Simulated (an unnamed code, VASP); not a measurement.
## One calculation of Ba2TeS, two programs

The input INCAR:

```
SYSTEM = Ba2TeS
PREC     = Accurate       ! precision mode
ENCUT    = 520            ! plane-wave cutoff, eV
EDIFF    = 1E-6           ! SCF threshold, eV
ISMEAR   = 0              ! smearing method
SIGMA    = 0.01           ! smearing width, eV
LREAL    = .False.        ! projectors in reciprocal space
LASPH    = .True.         ! aspherical terms in the spheres
NELM     = 80             ! most SCF steps
ALGO     = Normal         ! electronic algorithm
ISIF     = 2              ! what is computed and relaxed
LWAVE    = .False.        ! write WAVECAR
LCHARG   = .False.        ! write CHGCAR
GGA      = PE             ! functional
NBANDS   = 24             ! bands
```

Contents of KPOINTS:

```
Automatic mesh
0
Gamma
  4 4 4
  0 0 0
```

POSCAR

```
Ba2TeS
1.0
    4.8432458619      0.0000000000      0.0000000000
    0.0000000000      4.8432458619      0.0000000000
    0.0000000000      0.0000000000      6.8561566253
S Ba Te
1 2 1
Direct
    0.0000000000      0.0000000000      0.0000000000
    0.0000000000      0.0000000000      0.5000000000
    0.5000000000      0.5000000000      0.0000000000
    0.5000000000      0.5000000000      0.5000000000
```

Input for the unnamed code:

```yaml
crystal:
  lattice:
    - [4.8432458619, 0.0, 0.0]
    - [0.0, 4.8432458619, 0.0]
    - [0.0, 0.0, 6.8561566253]
  atoms:
    - { symbol: S, position: [0.0, 0.0, 0.0] }
    - { symbol: Ba, position: [0.0, 0.0, 0.5] }
    - { symbol: Te, position: [0.5, 0.5, 0.5] }
    - { symbol: Ba, position: [0.5, 0.5, 0.0] }
kpoints:
  mp_grid: { grid: [4, 4, 4] }
hamiltonian:
  xc: pbe
scf:
  occupations: { method: fixed }
  n_extra_bands: 5
output:
  forces: true
  stress: true
  eigenvalues: true
```

Alike in both runs: task single point; functional PBE; k mesh 4 × 4 × 4; no spin polarisation.

|  | VASP | unnamed code |
| --- | --- | --- |
| version | VASP 6.6.1 | unnamed code |
| potentials or method | VASP PAW PBE potentials, release 64 (S, Ba_sv, Te) | plane waves, PAW |
| plane-wave cutoff (eV) | 520 | 420 |
| occupations | gaussian, width 0.01 eV | fixed |
| valence electrons in the cell | 32 | 42 |

The unnamed code gave:

```
gap on the k mesh at the Fermi level (eV) : 1.84
pressure (GPa)                            : -0.9
```

**Question.** What did VASP give for the same quantities?

**Answer.** gap on the k mesh at the Fermi level (eV): 1.76; pressure (GPa): -0.6.

VASP's potentials hold 32 valence electrons a cell and the unnamed code's 42, so a difference there can come from the potentials and not from the codes.

Neither program's run includes spin-orbit coupling.

Time and hardware:

- unnamed code: 4.7 s of wall time on 2 threads of an Arm Neoverse N1, started by `dft run input.yaml --threads 2 --pin off --max-ram 2764MiB --backend cpu --events-out ev --progress --plain --runs-dir out`.

Each time is that of a single run on a shared host, so it is rough. A time includes anything else that the run computed. The unnamed code was a development build.
